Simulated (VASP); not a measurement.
# TeW (Fm-3m) in VASP: further runs, part 2 of 2

VASP 6.6.1. The steps go on from the part before.

**3. Single point, PBEsol, collinear spin**

File INCAR:

```
ALGO = Normal
EDIFF = 1E-7
ENCUT = 520
GGA = PS
ISIF = 2
ISMEAR = 0
ISPIN = 2
LASPH = True
LCHARG = False
LMAXMIX = 4
LORBIT = 11
LREAL = False
LWAVE = False
MAGMOM = 0.21 0
NBANDS = 21
NELM = 150
NUPDOWN = 0.25
PREC = Accurate
SIGMA = 0.1
```

File KPOINTS:

```
k-points
0
Gamma
  14 14 14
```

File POSCAR:

```
TeW
1.0
    0.0000000000      2.7828287135      2.7828287135
    2.7828287135      0.0000000000      2.7828287135
    2.7828287135      2.7828287135      0.0000000000
W Te
1 1
Direct
    0.0000000000      0.0000000000      0.0000000000
    0.5000000000      0.5000000000      0.5000000000
```

Potentials or basis: VASP PAW PBE potentials, release 64 (W_sv, Te).

Run with:

```console
$ cat potpaw_PBE.64/W_sv/POTCAR potpaw_PBE.64/Te/POTCAR > POTCAR
$ mpirun -np 1 vasp_std > vasp.out
```

Wall time 82 s (1 thread of Intel Xeon 6975P-C (Granite Rapids), shared host); peak memory 0.29 GiB.

Results (log left out):

```yaml
Free_energy: -14.3717 eV
Pressure: -2.8 GPa
Net_moment: 0.25 μB per cell
Site_moments: W +0.20; Te -0.00 μB
Valence_electrons_inside_the_program's_atomic_spheres: W 11.95; Te 3.47
```

Caveat: the PAW data sets were made with another functional, which shifts forces and pressure a little; spin-orbit coupling is left out, which moves the levels of the heavy elements; the total moment is fixed, so each spin has its own Fermi level and the state may be an excited one.

**4. Single point, PBEsol, collinear spin**

File INCAR:

```
  PREC = Accurate
  ENCUT = 520
  EDIFF = 1E-6
  ISMEAR = 0
  SIGMA = 0.1
  LREAL = F
  LASPH = T
  NELM = 150
  ALGO = Normal
  ISIF = 2
  LWAVE = F
  LCHARG = F
  ISPIN = 2
  MAGMOM = 0.41 0
  LORBIT = 11
  NUPDOWN = 0.5
  LMAXMIX = 4
  GGA = PS
  NBANDS = 21
```

File KPOINTS:

```
Automatic mesh
0
Gamma
  14 14 14
```

POSCAR is that of step 3.

Run with:

```console
$ cat potpaw_PBE.64/W_sv/POTCAR potpaw_PBE.64/Te/POTCAR > POTCAR
$ mpirun -np 1 vasp_std > vasp.out
```

Wall time 72 s (1 thread of Intel Xeon 6975P-C (Granite Rapids), shared host); peak memory 0.29 GiB.

The run converged. Its results:

* Free energy: -14.3770 eV
* Pressure: -2.7 GPa
* Net moment: 0.50 μB per cell
* Site moments: W +0.41; Te -0.01 μB
* Valence electrons inside the program's atomic spheres: W 11.95; Te 3.47

Caveat: the PAW data sets were made with another functional, which shifts forces and pressure a little; spin-orbit coupling is left out, which moves the levels of the heavy elements; the total moment is fixed, so each spin has its own Fermi level and the state may be an excited one.

**5. Single point, PBEsol, collinear spin**

File INCAR:

```
  PREC = Accurate
  ENCUT = 520
  EDIFF = 1E-6
  ISMEAR = 0
  SIGMA = 0.1
  LREAL = False
  LASPH = True
  NELM = 150
  ALGO = Normal
  ISIF = 2
  LWAVE = False
  LCHARG = False
  ISPIN = 2
  MAGMOM = 0.61 0
  LORBIT = 11
  NUPDOWN = 0.75
  LMAXMIX = 4
  GGA = PS
  NBANDS = 21
```

File KPOINTS:

```
regular mesh
0
Gamma
  14 14 14
```

POSCAR is that of step 4.

Potentials or basis: VASP PAW PBE potentials, release 64 (W_sv, Te).

Run with:

```console
$ cat potpaw_PBE.64/W_sv/POTCAR potpaw_PBE.64/Te/POTCAR > POTCAR
$ mpirun -np 1 vasp_std > vasp.out
```

OUTCAR:

```text
PREC = Accurate
   ENCUT = 520
   EDIFF = 1E-6
   ISMEAR = 0
   LREAL = False
   LASPH = True
   NELM = 150
   ISIF = 2
   ISPIN = 2
   LORBIT = 11
   NUPDOWN = 0.75
   GGA = PS

 ion  position               nearest neighbor table
   1  0.000  0.000  0.000-   2 2.78   2 2.78   2 2.78   2 2.78   2 2.78   2 2.78
   2  0.500  0.500  0.500-   1 2.78   1 2.78   1 2.78   1 2.78   1 2.78   1 2.78

  LATTYP: Found a face centered cubic cell.
 ALAT       =     5.5656574270

  Lattice vectors:

 A1 = (   0.0000000000,   2.7828287135,   2.7828287135)
 A2 = (   2.7828287135,   0.0000000000,   2.7828287135)
 A3 = (   2.7828287135,   2.7828287135,   0.0000000000)

Analysis of symmetry for initial positions (statically):
=====================================================================
 Subroutine PRICEL returns:
 Original cell was already a primitive cell.

 Routine SETGRP: Setting up the symmetry group for a
 face centered cubic supercell.

 Subroutine GETGRP returns: Found 48 space group operations
 (whereof 48 operations were pure point group operations)
 out of a pool of 48 trial point group operations.

The static configuration has the point symmetry O_h .

Analysis of symmetry for dynamics (positions and initial velocities):
=====================================================================
 Subroutine PRICEL returns:
 Original cell was already a primitive cell.

 Routine SETGRP: Setting up the symmetry group for a
 face centered cubic supercell.

 Subroutine GETGRP returns: Found 48 space group operations
 (whereof 48 operations were pure point group operations)
 out of a pool of 48 trial point group operations.

The dynamic configuration has the point symmetry O_h .

Analysis of structural, dynamic, and magnetic symmetry:
=====================================================================
 Subroutine PRICEL returns:
 Original cell was already a primitive cell.

[... 150 lines left out ...]
  ext. energy  EPLUGINS =         0.00000000
  ---------------------------------------------------
  free energy    TOTEN  =       -14.38607763 eV

  energy without entropy =      -14.36272417  energy(sigma->0) =      -14.37440090

 E-fermi :   9.9948     XC(G=0): -11.6222

 val. band max:        9.9924959420   @ k =   0.2857   0.1429   0.0714
 cond. band min:       9.9088202119   @ k =   0.5000   0.1429   0.0000
 fundamental gap:     -0.0836757300
 Fermi energy:         9.9077544672

 spin component 1

 k-point     1 :       0.0000    0.0000    0.0000
  band No.  band energies     occupation
      1     -64.3547      1.00000
      2     -28.6377      1.00000
      3     -28.6377      1.00000
      4     -28.6377      1.00000
      5      -4.4465      1.00000
      6       8.0532      1.00000
[... 565 lines left out ...]
     20      23.3330      0.00000
     21      24.0587      0.00000

 [... further k-points ...]

 spin component 2

 k-point     1 :       0.0000    0.0000    0.0000
  band No.  band energies     occupation
      1     -64.0902      1.00000
      2     -28.2825      1.00000
      3     -28.2825      1.00000
      4     -28.2825      1.00000
      5      -4.3764      1.00000
      6       8.4662      1.00000
[... 565 lines left out ...]
     20      23.5006      0.00000
     21      24.2205      0.00000

 [... further k-points ...]

------------------------ aborting loop because EDIFF is reached ----------------------------------------

  FORCE on cell =-STRESS in cart. coord.  units (eV):
  Direction    XX          YY          ZZ          XY          YZ          ZX
  --------------------------------------------------------------------------------------
  -------------------------------------------------------------------------------------
  Total       -0.6667452     -0.6667452     -0.6667452      0.0000000      0.0000000     -0.0000000
  in kB      -24.7845525    -24.7845525    -24.7845525      0.0000000      0.0000000     -0.0000000
  external PRESSURE =     -24.7845525 kB  Pullay stress =       0.0000000 kB

 VOLUME and BASIS-vectors are now :
 -----------------------------------------------------------------------------
  energy-cutoff  :      520.00
  volume of cell :       43.10
      direct lattice vectors                 reciprocal lattice vectors
     0.000000000  2.782828713  2.782828713    -0.179673293  0.179673293  0.179673293
     2.782828713  0.000000000  2.782828713     0.179673293 -0.179673293  0.179673293
     2.782828713  2.782828713  0.000000000     0.179673293  0.179673293 -0.179673293

 POSITION                                       TOTAL-FORCE (eV/Angst)
 -----------------------------------------------------------------------------------
      0.00000      0.00000      0.00000         0.000000      0.000000      0.000000
      2.78283      2.78283      2.78283        -0.000000     -0.000000     -0.000000
 -----------------------------------------------------------------------------------
    total drift:                               -0.000000      0.000000      0.000000

  FREE ENERGIE OF THE ION-ELECTRON SYSTEM (eV)
  ---------------------------------------------------
  free  energy   TOTEN  =       -14.3860776251 eV

  energy  without entropy=      -14.3627241709  energy(sigma->0) =      -14.37440090

 total charge

# of ion       s       p       d       tot
------------------------------------------
    1        2.334   6.124   3.495  11.954
    2        1.327   1.991   0.147   3.466
--------------------------------------------------
tot          3.661   8.116   3.643  15.419

 magnetization (x)

# of ion       s       p       d       tot
------------------------------------------
    1        0.036   0.004   0.567   0.607
    2        0.002  -0.017   0.007  -0.008
--------------------------------------------------
tot          0.037  -0.012   0.574   0.599
```

OSZICAR:

```text
N       E                     dE             d eps       ncg     rms          rms(c)
DAV:   1     0.144315836780E+03    0.14432E+03   -0.90752E+03  8736   0.916E+02
DAV:   2    -0.920421239990E+01   -0.15352E+03   -0.14846E+03  9685   0.274E+02
DAV:   3    -0.146837394902E+02   -0.54795E+01   -0.53954E+01 10566   0.479E+01
DAV:   4    -0.147440853142E+02   -0.60346E-01   -0.60319E-01  9747   0.549E+00
DAV:   5    -0.147451367651E+02   -0.10515E-02   -0.10514E-02 10307   0.742E-01    0.144E+01
DAV:   6    -0.144150901989E+02    0.33005E+00   -0.10488E+00  9536   0.663E+00    0.586E+00
DAV:   7    -0.143921407019E+02    0.22949E-01   -0.36228E-02  9396   0.127E+00    0.308E+00
DAV:   8    -0.143863460727E+02    0.57946E-02   -0.12785E-02 10239   0.613E-01    0.108E+00
DAV:   9    -0.143861452135E+02    0.20086E-03   -0.63756E-04  9689   0.159E-01    0.166E-01
DAV:  10    -0.143860958208E+02    0.49393E-04   -0.65736E-05  9887   0.571E-02    0.979E-02
DAV:  11    -0.143860731413E+02    0.22679E-04   -0.64528E-05  9772   0.578E-02    0.302E-02
DAV:  12    -0.143860780227E+02   -0.48814E-05   -0.42160E-06 10092   0.169E-02    0.868E-03
DAV:  13    -0.143860776251E+02    0.39761E-06   -0.21717E-07  5318   0.356E-03
   1 F= -.14386078E+02 E0= -.14374401E+02  d E =-.233535E-01  mag=     0.7500
```

It took 83 s on 1 thread of Intel Xeon 6975P-C (Granite Rapids), shared host; peak memory 0.29 GiB.

Results:

* Free energy: -14.3861 eV
* Pressure: -2.5 GPa
* Net moment: 0.75 μB per cell
* Site moments: W +0.61; Te -0.01 μB
* Valence electrons inside the program's atomic spheres: W 11.95; Te 3.47

Caveat: the PAW data sets were made with another functional, which shifts forces and pressure a little; spin-orbit coupling is left out, which moves the levels of the heavy elements; the total moment is fixed, so each spin has its own Fermi level and the state may be an excited one.

**6. Overview**

| fixed moment (μB) | pressure (GPa) | moment (μB) |
| --- | --- | --- |
| - | -2.9 | 0.00 |
| 0.25 | -2.8 | 0.25 |
| 0.5 | -2.7 | 0.50 |
| 0.75 | -2.5 | 0.75 |

Alike in all rows: task single point; level PBEsol; potentials or basis VASP PAW PBE potentials, release 64 (W_sv, Te); spin collinear; cell as given; k mesh 14 × 14 × 14; cutoff (eV) 520; smearing gaussian 0.1 eV.

Caveats: the PAW data sets were made with another functional, which shifts forces and pressure a little; spin-orbit coupling is left out, which moves the levels of the heavy elements; the total moment is fixed, so each spin has its own Fermi level and the state may be an excited one (at least some runs).

Total energies depend on the potentials used, so only differences within one code and one set of settings carry meaning.
